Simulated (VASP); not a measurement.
# PtSe4 in VASP: a series of runs, part 2 of 2

VASP 6.6.1.

### 4 Single point, PBEsol

File INCAR:

```
ALGO = Normal
DIPOL = 0.5 0.5 0.500
EDIFF = 1E-6
EFIELD = 0.3
ENCUT = 400
GGA = PS
GGA_COMPAT = F
IDIPOL = 3
ISIF = 2
ISMEAR = 0
LASPH = T
LCHARG = F
LDIPOL = T
LREAL = F
LWAVE = F
NBANDS = 25
NELM = 120
NELMDL = -8
PREC = Accurate
SIGMA = 0.1
```

File KPOINTS:

```
k-points
0
Gamma
  9 9 1
```

File POSCAR:

```
PtSe4
1.0
    3.7603063796      0.0000000000      0.0000000000
   -1.8801531898      3.2565208507      0.0000000000
    0.0000000000      0.0000000000     22.1900263333
Se Pt
4 1
Direct
    0.3333333333      0.6666666667      0.3379896845
    0.6666666667      0.3333333333      0.4428469366
    0.3333333333      0.6666666667      0.5571530634
    0.6666666667      0.3333333333      0.6620103155
    0.0000000000      0.0000000000      0.5000000000
```

Potentials or basis: VASP PAW PBE potentials, release 64 (Se, Pt).

The run is started by

```bash
> cat potpaw_PBE.64/Se/POTCAR potpaw_PBE.64/Pt/POTCAR > POTCAR
> mpirun -np 1 vasp_std > vasp.out
```

OUTCAR:

```text
EDIFF = 1E-6
   ENCUT = 400
   GGA = PS
   ISIF = 2
   ISMEAR = 0
   LASPH = T
   LREAL = F
   NELM = 120
   NELMDL = -8
   PREC = Accurate

 ion  position               nearest neighbor table
   1  0.333  0.667  0.338-
   2  0.667  0.333  0.443-   5 2.51   5 2.51   5 2.51
   3  0.333  0.667  0.557-   5 2.51   5 2.51   5 2.51
   4  0.667  0.333  0.662-
   5  0.000  0.000  0.500-   2 2.51   3 2.51   3 2.51   2 2.51   2 2.51   3 2.51

  LATTYP: Found a hexagonal cell.
 ALAT       =     3.7603063796
 C/A-ratio  =     5.9011219016

  Lattice vectors:

 A1 = (   3.7603063796,   0.0000000000,   0.0000000000)
 A2 = (  -1.8801531898,   3.2565208507,   0.0000000000)
 A3 = (   0.0000000000,   0.0000000000,  22.1900263333)

Analysis of symmetry for initial positions (statically):
=====================================================================
 Subroutine PRICEL returns:
 Original cell was already a primitive cell.

[... 171 lines left out ...]
 cond. band min:      -1.8710192262   @ k =   0.1111   0.1111   0.0000
 fundamental gap:      0.0482962052
 Fermi energy:        -1.8719552958

 k-point     1 :       0.0000    0.0000    0.0000
  band No.  band energies     occupation
      1     -16.9043      2.00000
      2     -15.2888      2.00000
      3     -13.8260      2.00000
      4     -13.4813      2.00000
      5      -7.7125      2.00000
      6      -7.7125      2.00000
[... 325 lines left out ...]
     24       6.3368      0.00000
     25       6.5631      0.00000

------------------------ aborting loop because EDIFF is reached ----------------------------------------

 vacuum level on the upper side and lower side of the slab       (xc-potential included)        -2.063         1.647

  FORCE on cell =-STRESS in cart. coord.  units (eV):
  Direction    XX          YY          ZZ          XY          YZ          ZX
  --------------------------------------------------------------------------------------
  -------------------------------------------------------------------------------------
  Total       -5.3766016     -5.3766016     -3.2566082     -0.0000000      0.0000000      0.0000000
  in kB      -31.7017714    -31.7017714    -19.2017663     -0.0000000      0.0000000      0.0000000
  external PRESSURE =     -27.5351030 kB  Pullay stress =       0.0000000 kB

 VOLUME and BASIS-vectors are now :
 -----------------------------------------------------------------------------
  energy-cutoff  :      400.00
  volume of cell :      271.73
      direct lattice vectors                 reciprocal lattice vectors
     3.760306380  0.000000000  0.000000000     0.265935777  0.153538093  0.000000000
    -1.880153190  3.256520851  0.000000000     0.000000000  0.307076185  0.000000000
     0.000000000  0.000000000 22.190026333     0.000000000  0.000000000  0.045065291

 POSITION                                       TOTAL-FORCE (eV/Angst)
 -----------------------------------------------------------------------------------
     -0.00000      2.17101      7.50000        -0.000000      0.000000      0.770256
      1.88015      1.08551      9.82679         0.000000     -0.000000     -0.924424
     -0.00000      2.17101     12.36324        -0.000000      0.000000      0.890047
      1.88015      1.08551     14.69003        -0.000000      0.000000     -0.752461
      0.00000      0.00000     11.09501        -0.000000      0.000000      0.016582
 -----------------------------------------------------------------------------------
    total drift:                                0.000000      0.000000     -0.000058

  FREE ENERGIE OF THE ION-ELECTRON SYSTEM (eV)
  ---------------------------------------------------
  free  energy   TOTEN  =       -20.4364408628 eV

  energy  without entropy=      -20.4126411383  energy(sigma->0) =      -20.42454100

 vacuum level on the upper side and lower side of the slab         2.309         5.957
```

OSZICAR:

```text
N       E                     dE             d eps       ncg     rms          rms(c)
DAV:   1     0.207994953734E+03    0.20799E+03   -0.10913E+04   600   0.864E+02
DAV:   2    -0.131393223077E+01   -0.20931E+03   -0.19764E+03   845   0.178E+02
DAV:   3    -0.230319588124E+02   -0.21718E+02   -0.21272E+02   742   0.633E+01
[... 23 lines left out ...]
DAV:  27    -0.204364286543E+02   -0.17424E-04   -0.18128E-05   587   0.758E-03    0.159E-03
DAV:  28    -0.204364336422E+02   -0.49879E-05   -0.69692E-07   576   0.285E-03    0.719E-04
DAV:  29    -0.204364363296E+02   -0.26874E-05   -0.10213E-07   465   0.103E-03    0.443E-04
DAV:  30    -0.204364398812E+02   -0.35516E-05   -0.18675E-07   454   0.101E-03    0.453E-04
DAV:  31    -0.204364408628E+02   -0.98155E-06   -0.13648E-07   528   0.690E-04
   1 F= -.20436441E+02 E0= -.20424541E+02  d E =-.237997E-01
```

stdout:

```text
POSCAR found type information on POSCAR SePt
 POSCAR found :  2 types and       5 ions
 scaLAPACK will be used
 -----------------------------------------------------------------------------
|                                                                             |
|                                                                             |
|     You enforced a specific xc type in the INCAR file but a different       |
|     I HOPE YOU KNOW WHAT YOU ARE DOING!                                     |
|                                                                             |
 -----------------------------------------------------------------------------

 LDA part: xc-table for (Slater+PW92), standard interpolation
 POSCAR, INCAR and KPOINTS ok, starting setup
 FFT: planning ... GRIDC
 FFT: planning ... GRID_SOFT
 FFT: planning ... GRID
 WAVECAR not read
 entering main loop
```

It took 4.5 min on 1 thread of Intel Xeon 8481C, shared host; peak memory 0.34 GiB.

Results:

- Free energy: -20.4364 eV
- Largest force: 0.924 eV/Å
- Band gap on the k mesh: zero (bands 17 and 18 overlap by 1.10 eV)

Forces in eV/Å, atoms in the order of the input:
```
Se   0.000  0.000  0.770
Se   0.000  0.000 -0.924
Se   0.000  0.000  0.890
Se   0.000  0.000 -0.752
Pt   0.000  0.000  0.017
```

Levels at points of the mesh, in eV from the Fermi level:
```csv
k point,band 14,band 15,band 16,band 17,band 18,band 19,band 20,band 21
"(0.00, 0.00, 0.00)",-0.40,0.60,0.60,0.78,0.80,0.80,2.38,2.38
```

Caveat: the PAW data sets were made with another functional, which shifts forces and pressure a little; spin-orbit coupling is left out, which moves the levels of the heavy elements.

### 5 Summary

| task | spin | cell | cutoff (eV) | electric field (eV/Å) | gap on the mesh (eV) | largest force (eV/Å) |
| --- | --- | --- | --- | --- | --- | --- |
| single point | non-collinear, zero start, SOC | as given, atomic positions A | 520 | - | - | 0.03 |
| relaxation of the atoms | off | atoms relaxed, atomic positions B | 520 | - | none | 0.01 |
| single point | off | as given, atomic positions B | 400 | 0.3 eV/Å | none | 0.92 |

Alike in all rows: level PBEsol; potentials or basis VASP PAW PBE potentials, release 64 (Se, Pt); k mesh 9 × 9 × 1; smearing gaussian 0.1 eV.

Caveats: the PAW data sets were made with another functional, which shifts forces and pressure a little; spin-orbit coupling is left out, which moves the levels of the heavy elements (at least some runs).

Total energies depend on the potentials used, so only differences within one code and one set of settings carry meaning.

The gap in the log of VASP goes by the Fermi energy; the results here count the filled bands.